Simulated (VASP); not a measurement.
# Al2Au in VASP: notebook

The runs below take Al2Au through single point, with PBEsol.

Program: VASP 6.6.1. These are calculated values, not measurements. Logs are shortened: lines on timing, memory, paths and dates and some standing lists are left out, and cuts for length are marked.

## (1) The cell of the first run

The typed cell holds 3 atoms: a = 4.243 Å, b = 4.243 Å, c = 4.243 Å, α = 60.00°, β = 60.00°, γ = 60.00°.

## (2) Single point, PBEsol

INCAR reads:

```
SYSTEM = Al2Au
ALGO = Normal
EDIFF = 1E-6
ENCUT = 500
GGA = PS
GGA_COMPAT = .FALSE.
ISIF = 2
ISMEAR = 1
LASPH = .TRUE.
LCHARG = .FALSE.
LREAL = .FALSE.
LWAVE = .FALSE.
NBANDS = 16
NELM = 120
PREC = Accurate
SIGMA = 0.1
```

KPOINTS reads:

```
k-points
0
G
  4 4 4
  0 0 0
```

POSCAR reads:

```
Al2Au
1.0
    0.0000000000      3.0000000000      3.0000000000
    3.0000000000      0.0000000000      3.0000000000
    3.0000000000      3.0000000000      0.0000000000
Al Au
2 1
Direct
    0.2522418043      0.2500372973      0.2505776309
    0.7487563710      0.7471524750      0.7509794351
   -0.0001367354      0.0003849601     -0.0002132952
```

Potentials or basis: VASP PAW PBE potentials, release 64 (Al, Au).

The run is started by

```bash
cat potpaw_PBE.64/Al/POTCAR potpaw_PBE.64/Au/POTCAR > POTCAR
mpirun -np 1 vasp_std > vasp.out
```

OUTCAR:

```text
SYSTEM = Al2Au
   EDIFF = 1E-6
   ENCUT = 500
   GGA = PS
   ISIF = 2
   ISMEAR = 1
   LASPH = .TRUE.
   LREAL = .FALSE.
   NELM = 120
   PREC = Accurate

 ion  position               nearest neighbor table
   1  0.252  0.250  0.251-   3 2.59   3 2.60   3 2.60   3 2.61   2 2.98   2 2.99   2 2.99   2 3.01
                             2 3.01   2 3.02
   2  0.749  0.747  0.751-   3 2.59   3 2.59   3 2.60   3 2.61   1 2.98   1 2.99   1 2.99   1 3.01
                             1 3.01   1 3.02
   3  1.000  0.000  1.000-   2 2.59   1 2.59   2 2.59   1 2.60   1 2.60   2 2.60   1 2.61   2 2.61

  LATTYP: Found a face centered cubic cell.
 ALAT       =     6.0000000000

  Lattice vectors:

 A1 = (   0.0000000000,   3.0000000000,   3.0000000000)
 A2 = (   3.0000000000,   0.0000000000,   3.0000000000)
 A3 = (   3.0000000000,   3.0000000000,   0.0000000000)

Analysis of symmetry for initial positions (statically):
=====================================================================
 Subroutine PRICEL returns:
 Original cell was already a primitive cell.

 Routine SETGRP: Setting up the symmetry group for a
 face centered cubic supercell.

 Subroutine GETGRP returns: Found  1 space group operations
 (whereof  1 operations were pure point group operations)
 out of a pool of 48 trial point group operations.

The static configuration has the point symmetry C_1 .

Analysis of symmetry for dynamics (positions and initial velocities):
=====================================================================
 Subroutine PRICEL returns:
 Original cell was already a primitive cell.

 Routine SETGRP: Setting up the symmetry group for a
 face centered cubic supercell.

 Subroutine GETGRP returns: Found  1 space group operations
 (whereof  1 operations were pure point group operations)
 out of a pool of 48 trial point group operations.

The dynamic configuration has the point symmetry C_1 .

 Subroutine INISYM returns: Found  1 space group operations
 (whereof  1 operations are pure point group operations),
 and found     1 'primitive' translations

----------------------------------------------------------------------------------------

                                     Primitive cell

  volume of cell :      54.0000

  direct lattice vectors                    reciprocal lattice vectors
     0.000000000  3.000000000  3.000000000    -0.166666667  0.166666667  0.166666667
     3.000000000  0.000000000  3.000000000     0.166666667 -0.166666667  0.166666667
     3.000000000  3.000000000  0.000000000     0.166666667  0.166666667 -0.166666667

  length of vectors
     4.242640687  4.242640687  4.242640687     0.288675135  0.288675135  0.288675135

  position of ions in fractional coordinates (direct lattice)
     0.252241804  0.250037297  0.250577631
     0.748756371  0.747152475  0.750979435
     0.999863265  0.000384960  0.999786705

  ion indices of the primitive-cell ions
   primitive index   ion index
                 1           1
                 2           2
                 3           3

----------------------------------------------------------------------------------------

 KPOINTS: k-points

Automatic generation of k-mesh.
 Grid dimensions read from file:
 generate k-points for:    4    4    4

 Generating k-lattice:

  Cartesian coordinates                     Fractional coordinates (reciprocal lattice)
    -0.041666667  0.041666667  0.041666667     0.250000000  0.000000000  0.000000000
     0.041666667 -0.041666667  0.041666667     0.000000000  0.250000000  0.000000000
     0.041666667  0.041666667 -0.041666667     0.000000000  0.000000000  0.250000000

  Length of vectors
     0.072168784  0.072168784  0.072168784

  Shift w.r.t. Gamma in fractional coordinates (k-lattice)
     0.000000000  0.000000000  0.000000000

 Subroutine IBZKPT returns following result:
 ===========================================

 Found     36 irreducible k-points:

 Following reciprocal coordinates:
            Coordinates               Weight
  0.000000  0.000000  0.000000      1.000000
  0.250000  0.000000  0.000000      2.000000
  0.000000  0.250000  0.000000      2.000000
  0.000000  0.000000  0.250000      2.000000
  0.250000  0.250000  0.250000      2.000000
  0.500000  0.000000  0.000000      1.000000
[... 16 lines left out ...]
  0.250000  0.500000  0.500000      2.000000
  0.500000  0.000000  0.250000      2.000000
 [... further k-points ...]
   k-points           NKPTS =     36   k-points in BZ     NKDIM =     36   number of bands    NBANDS=     16
   number of dos      NEDOS =    301   number of ions     NIONS =      3
   total plane-waves  NPLWV =  32768
   dimension x,y,z NGX =    32 NGY =   32 NGZ =   32
   dimension x,y,z NGXF=    64 NGYF=   64 NGZF=   64
   ions per type =               2   1
   NGX,Y,Z   is equivalent  to a cutoff of  12.54, 12.54, 12.54 a.u.
   NGXF,Y,Z  is equivalent  to a cutoff of  25.08, 25.08, 25.08 a.u.
 SYSTEM =  Al2Au
   PREC   = accura    normal or accurate (medium, high low for compatibility)
   ISTART =      0    job   : 0-new  1-cont  2-samecut
   ICHARG =      2    charge: 1-file 2-atom 10-const
   ISPIN  =      1    spin polarized calculation?
   LNONCOLLINEAR =      F non collinear calculations
   LSORBIT =      F    spin-orbit coupling
   LASPH  =      T    aspherical Exc in radial PAW
   ENCUT  =  500.0 eV  36.75 Ry    6.06 a.u.   7.74  7.74  7.74*2*pi/ulx,y,z
   NELM   =    120;   NELMIN=  2; NELMDL= -5     # of ELM steps
   EDIFF  = 0.1E-05   stopping-criterion for ELM
   LREAL  =      F    real-space projection
   EDIFFG = 0.1E-04   stopping-criterion for IOM
   NSW    =      0    number of steps for IOM
   IBRION =     -1    ionic relax: 0-MD 1-quasi-New 2-CG
   NFREE  =      0    steps in history (QN), initial steepest desc. (CG)
   ISIF   =      2    stress and relaxation
   ISYM   =      2    0-nonsym 1-usesym 2-fastsym
   POTIM  = 0.5000    time-step for ionic-motion
   TEBEG  =    0.0;   TEEND  =   0.0 temperature during run
   PSTRESS=    0.0 pullay stress
   NELECT =      17.0000    total number of electrons
   NUPDOWN=      -1.0000    fix difference up-down
   EMIN   =  10.00;   EMAX   =-10.00  energy-range for DOS
   EFERMI =   0.00;   METHOD = LEGACY
   ISMEAR =     1;   SIGMA  =   0.10  broadening in eV -4-tet -1-fermi 0-gaus
   EFERMI_NEDOS =   21; number of points for ismear=-14 and -15
   IALGO  =     38    algorithm
   IMIX   =      4    mixing-type and parameters
     AMIX     =   0.40;   BMIX     =  1.00
     AMIX_MAG =   1.60;   BMIX_MAG =  1.00
  volume/ion in A,a.u.               =      18.00       121.47
  Fermi-wavevector in a.u.,A,eV,Ry     =   1.113679  2.104547 16.875035  1.240280
  Thomas-Fermi vector in A             =   2.250266
   LORBIT       =      0    0 simple, 1 ext, 2 COOP (PROOUT), +10 PAW based schemes
   GGA     = PS    functional components
   LHFCALC =     F    Hartree Fock is set to
   AEXX    =    0.0000 exact exchange contribution
   IVDW    =     0    specifies the selected vdW correction
   LEPSILON=     F    determine dielectric tensor
   LRPA    =     F    only Hartree local field effects (RPA)
 non-spin polarized calculation
 Methfessel and Paxton  Order N= 1 SIGMA  =   0.10
  energy-cutoff  :      500.00
  volume of cell :       54.00
 maximum number of plane-waves:      1384
 NGX is ok and might be reduce to    32

 number of electron      17.0000001 magnetization

 Free energy of the ion-electron system (eV)
  ---------------------------------------------------
  ext. energy  EPLUGINS =         0.00000000
  ---------------------------------------------------
  free energy    TOTEN  =       -13.47380456 eV

  energy without entropy =      -13.46714611  energy(sigma->0) =      -13.47158507

 E-fermi :   8.0495     XC(G=0): -10.6359

 val. band max:        8.0203511949   @ k =   0.0000   0.0000   0.5000
 cond. band min:       8.0537591071   @ k =   0.5000   0.5000   0.5000
 fundamental gap:      0.0334079122
 Fermi energy:         8.0494678555

 k-point     1 :       0.0000    0.0000    0.0000
  band No.  band energies     occupation
      1      -2.8697      2.00000
      2       1.0661      2.00000
      3       1.0705      2.00000
      4       1.0807      2.00000
      5       2.0282      2.00000
      6       2.0283      2.00000
[... 8 lines left out ...]
     15      13.4304      0.00000
     16      13.4477      0.00000

 k-point     2 :       0.2500    0.0000    0.0000
  band No.  band energies     occupation
      1      -2.0789      2.00000
      2       0.8787      2.00000
      3       1.2305      2.00000
      4       1.2349      2.00000
      5       2.0225      2.00000
      6       2.0254      2.00000
[... 8 lines left out ...]
     15      14.0004      0.00000
     16      14.1495      0.00000

 k-point     3 :       0.0000    0.2500    0.0000
  band No.  band energies     occupation
      1      -2.0794      2.00000
      2       0.8797      2.00000
      3       1.2297      2.00000
      4       1.2342      2.00000
      5       2.0227      2.00000
      6       2.0258      2.00000
[... 8 lines left out ...]
     15      14.0012      0.00000
     16      14.1488      0.00000

 k-point     4 :       0.0000    0.0000    0.2500
  band No.  band energies     occupation
      1      -2.0821      2.00000
      2       0.8858      2.00000
      3       1.2249      2.00000
      4       1.2299      2.00000
      5       2.0240      2.00000
      6       2.0277      2.00000
[... 8 lines left out ...]
     15      14.0033      0.00000
     16      14.1447      0.00000
[... 324 lines left out ...]
 k-point    22 :      -0.2500    0.2500   -0.2500
  band No.  band energies     occupation
      1      -0.3130      2.00000
      2       0.6473      2.00000
      3       1.3431      2.00000
      4       1.5928      2.00000
      5       2.1526      2.00000
      6       2.1887      2.00000
[... 8 lines left out ...]
     15      17.0959      0.00000
     16      18.0157      0.00000

 k-point    23 :       0.2500    0.5000    0.5000
  band No.  band energies     occupation
      1      -0.3360      2.00000
      2       0.6516      2.00000
      3       1.3359      2.00000
      4       1.5804      2.00000
      5       2.1772      2.00000
      6       2.1963      2.00000
[... 8 lines left out ...]
     15      17.0995      0.00000
     16      18.0275      0.00000

 k-point    24 :       0.5000    0.0000    0.2500
  band No.  band energies     occupation
      1      -0.3083      2.00000
      2       0.6386      2.00000
      3       1.3415      2.00000
      4       1.5948      2.00000
      5       2.1554      2.00000
      6       2.1917      2.00000
[... 8 lines left out ...]
     15      17.1128      0.00000
     16      18.0402      0.00000

 [... further k-points ...]

------------------------ aborting loop because EDIFF is reached ----------------------------------------

  FORCE on cell =-STRESS in cart. coord.  units (eV):
  Direction    XX          YY          ZZ          XY          YZ          ZX
  --------------------------------------------------------------------------------------
  -------------------------------------------------------------------------------------
  Total       -0.2642869     -0.2645075     -0.2640079     -0.1495390     -0.0562074     -0.0699235
  in kB       -7.8413803     -7.8479242     -7.8331007     -4.4368160     -1.6676720     -2.0746277
  external PRESSURE =      -7.8408017 kB  Pullay stress =       0.0000000 kB

 VOLUME and BASIS-vectors are now :
 -----------------------------------------------------------------------------
  energy-cutoff  :      500.00
  volume of cell :       54.00
      direct lattice vectors                 reciprocal lattice vectors
     0.000000000  3.000000000  3.000000000    -0.166666667  0.166666667  0.166666667
     3.000000000  0.000000000  3.000000000     0.166666667 -0.166666667  0.166666667
     3.000000000  3.000000000  0.000000000     0.166666667  0.166666667 -0.166666667

 POSITION                                       TOTAL-FORCE (eV/Angst)
 -----------------------------------------------------------------------------------
      1.50184      1.50846      1.50684         0.010201     -0.021997      0.010552
      4.49440      4.49921      4.48773         0.011143     -0.020569      0.018995
      3.00051      5.99895      3.00074        -0.021344      0.042566     -0.029547
 -----------------------------------------------------------------------------------
    total drift:                               -0.000007      0.000012     -0.000007

  FREE ENERGIE OF THE ION-ELECTRON SYSTEM (eV)
  ---------------------------------------------------
  free  energy   TOTEN  =       -13.4738045560 eV

  energy  without entropy=      -13.4671461088  energy(sigma->0) =      -13.47158507
```

It took 24 s on 1 thread of Intel Xeon 8481C, shared host; peak memory 0.18 GiB.

What came out:

| Quantity | Value |
| --- | --- |
| Free energy | -13.4738 eV |
| Pressure | -0.8 GPa |
| Largest force | 0.056 eV/Å |
| Band gap on the k mesh | zero (an odd number of electrons rules out a gap without spin polarisation) |

Forces in eV/Å, atoms in the order of the input:
```
Al   0.010 -0.022  0.011
Al   0.011 -0.021  0.019
Au  -0.021  0.043 -0.030
```

Caveat: the k points lie up to 0.45 Å⁻¹ apart, too coarse for converged energies and pressures of a metal; the PAW data sets were made with another functional, which shifts forces and pressure a little; spin-orbit coupling is left out, which moves the levels of the heavy elements.

## (3) Single point, PBEsol

INCAR reads:

```
  ALGO = Normal
  EDIFF = 1E-6
  ENCUT = 500
  GGA = PS
  GGA_COMPAT = F
  ISIF = 2
  ISMEAR = 1
  LASPH = T
  LCHARG = F
  LREAL = F
  LWAVE = F
  NBANDS = 16
  NELM = 120
  PREC = Accurate
  SIGMA = 0.1
```

KPOINTS reads:

```
k-points
0
Gamma
  4 4 4
```

POSCAR reads:

```
Al2Au
1.0
    0.0000000000      3.0000000000      3.0000000000
    3.0000000000      0.0000000000      3.0000000000
    3.0000000000      3.0000000000      0.0000000000
Al Au
2 1
Direct
    0.2552252156      0.2500965130      0.2513428574
    0.7470957543      0.7433681231      0.7522785040
   -0.0003179393      0.0008952499     -0.0004960736
```

Potentials or basis: VASP PAW PBE potentials, release 64 (Al, Au).

The run is started by

```bash
cat potpaw_PBE.64/Al/POTCAR potpaw_PBE.64/Au/POTCAR > POTCAR
mpirun -np 1 vasp_std > vasp.out
```

OUTCAR:

```text
EDIFF = 1E-6
   ENCUT = 500
   GGA = PS
   ISIF = 2
   ISMEAR = 1
   LASPH = T
   LREAL = F
   NELM = 120
   PREC = Accurate

 ion  position               nearest neighbor table
   1  0.255  0.250  0.251-   3 2.58   3 2.59   3 2.60   3 2.62   2 2.96   2 2.98   2 2.98   2 3.02
                             2 3.02   2 3.04
   2  0.747  0.743  0.752-   3 2.57   3 2.59   3 2.61   3 2.62   1 2.96   1 2.98   1 2.98   1 3.02
                             1 3.02   1 3.04
   3  1.000  0.001  1.000-   2 2.57   1 2.58   2 2.59   1 2.59   1 2.60   2 2.61   1 2.62   2 2.62

[... 653 lines left out ...]
  FORCE on cell =-STRESS in cart. coord.  units (eV):
  Direction    XX          YY          ZZ          XY          YZ          ZX
  --------------------------------------------------------------------------------------
  -------------------------------------------------------------------------------------
  Total       -0.2442246     -0.2456175     -0.2437277     -0.3595680     -0.1242644     -0.1552006
  in kB       -7.2461312     -7.2874602     -7.2313883    -10.6683644     -3.6869195     -4.6047941
  external PRESSURE =      -7.2549932 kB  Pullay stress =       0.0000000 kB

 VOLUME and BASIS-vectors are now :
 -----------------------------------------------------------------------------
  energy-cutoff  :      500.00
  volume of cell :       54.00
      direct lattice vectors                 reciprocal lattice vectors
     0.000000000  3.000000000  3.000000000    -0.166666667  0.166666667  0.166666667
     3.000000000  0.000000000  3.000000000     0.166666667 -0.166666667  0.166666667
     3.000000000  3.000000000  0.000000000     0.166666667  0.166666667 -0.166666667

 POSITION                                       TOTAL-FORCE (eV/Angst)
 -----------------------------------------------------------------------------------
      1.50432      1.51970      1.51597         0.018549     -0.062391     -0.005231
      4.48694      4.49812      4.47139         0.034502     -0.040496      0.074747
      3.00120      5.99756      3.00173        -0.053051      0.102887     -0.069516
 -----------------------------------------------------------------------------------
    total drift:                               -0.000022      0.000040     -0.000026

  FREE ENERGIE OF THE ION-ELECTRON SYSTEM (eV)
  ---------------------------------------------------
  free  energy   TOTEN  =       -13.4724501677 eV

  energy  without entropy=      -13.4682455421  energy(sigma->0) =      -13.47104863
```

OSZICAR:

```text
N       E                     dE             d eps       ncg     rms          rms(c)
DAV:   1     0.534351533440E+02    0.53435E+02   -0.67308E+03  1184   0.850E+02
DAV:   2    -0.135329166992E+02   -0.66968E+02   -0.60316E+02  1480   0.167E+02
DAV:   3    -0.148967720358E+02   -0.13639E+01   -0.13597E+01  1496   0.229E+01
DAV:   4    -0.149071162411E+02   -0.10344E-01   -0.10344E-01  1384   0.232E+00
DAV:   5    -0.149073069466E+02   -0.19071E-03   -0.19070E-03  1464   0.326E-01    0.933E+00
DAV:   6    -0.136091721420E+02    0.12981E+01   -0.48818E+00  1352   0.219E+01    0.366E+00
DAV:   7    -0.135110245758E+02    0.98148E-01   -0.24058E-01  1248   0.485E+00    0.165E+00
DAV:   8    -0.134740076752E+02    0.37017E-01   -0.25513E-02  1424   0.971E-01    0.402E-01
DAV:   9    -0.134723912501E+02    0.16164E-02   -0.30179E-03  1368   0.516E-01    0.199E-01
DAV:  10    -0.134724547376E+02   -0.63488E-04   -0.18714E-04  1408   0.911E-02    0.313E-02
DAV:  11    -0.134724495643E+02    0.51733E-05   -0.13296E-05  1424   0.278E-02    0.110E-02
DAV:  12    -0.134724501677E+02   -0.60333E-06   -0.19983E-06  1368   0.944E-03
   1 F= -.13472450E+02 E0= -.13471049E+02  d E =-.420463E-02
```

stdout:

```text
POSCAR found type information on POSCAR AlAu
 POSCAR found :  2 types and       3 ions
 scaLAPACK will be used
 -----------------------------------------------------------------------------
|                                                                             |
|                                                                             |
|     You enforced a specific xc type in the INCAR file but a different       |
|     I HOPE YOU KNOW WHAT YOU ARE DOING!                                     |
|                                                                             |
 -----------------------------------------------------------------------------

 LDA part: xc-table for (Slater+PW92), standard interpolation
 POSCAR, INCAR and KPOINTS ok, starting setup
 FFT: planning ... GRIDC
 FFT: planning ... GRID_SOFT
 FFT: planning ... GRID
 WAVECAR not read
 entering main loop
```

Wall time 17 s (1 thread of Intel Xeon 8481C, shared host); peak memory 0.19 GiB.

What came out:

- Free energy: -13.4725 eV
- Pressure: -0.7 GPa
- Largest force: 0.135 eV/Å
- Band gap on the k mesh: zero (an odd number of electrons rules out a gap without spin polarisation)

Forces in eV/Å, atoms in the order of the input:
```
Al   0.019 -0.062 -0.005
Al   0.035 -0.040  0.075
Au  -0.053  0.103 -0.070
```

Levels at points of the mesh, in eV from the Fermi level:
| k point | band 7 | band 8 | band 9 | band 10 | band 11 | band 12 |
| --- | --- | --- | --- | --- | --- | --- |
| (0.00, 0.00, 0.00) | 1.92 | 2.51 | 2.55 | 2.63 | 3.55 | 3.57 |
| (0.50, 0.00, 0.00) | -5.87 | -0.09 | 0.04 | 2.92 | 3.24 | 3.41 |
| (0.00, 0.50, 0.00) | -5.86 | -0.09 | 0.05 | 2.91 | 3.24 | 3.40 |
| (0.00, 0.00, 0.50) | -5.83 | -0.07 | 0.08 | 2.89 | 3.23 | 3.38 |
| (0.50, 0.50, 0.50) | -5.78 | 0.01 | 0.07 | 2.86 | 3.22 | 3.40 |
| (0.50, 0.50, 0.00) | -5.41 | -2.48 | -2.47 | 0.92 | 1.67 | 7.30 |
| (0.00, 0.50, 0.50) | -5.41 | -2.47 | -2.47 | 0.92 | 1.67 | 7.30 |
| (0.50, 0.00, 0.50) | -5.41 | -2.47 | -2.47 | 0.92 | 1.67 | 7.30 |

Caveat: the k points lie up to 0.45 Å⁻¹ apart, too coarse for converged energies and pressures of a metal; the PAW data sets were made with another functional, which shifts forces and pressure a little; spin-orbit coupling is left out, which moves the levels of the heavy elements.

(Part 1 of 2 ends here.)

The gap in the log of VASP goes by the Fermi energy; the results here count the filled bands.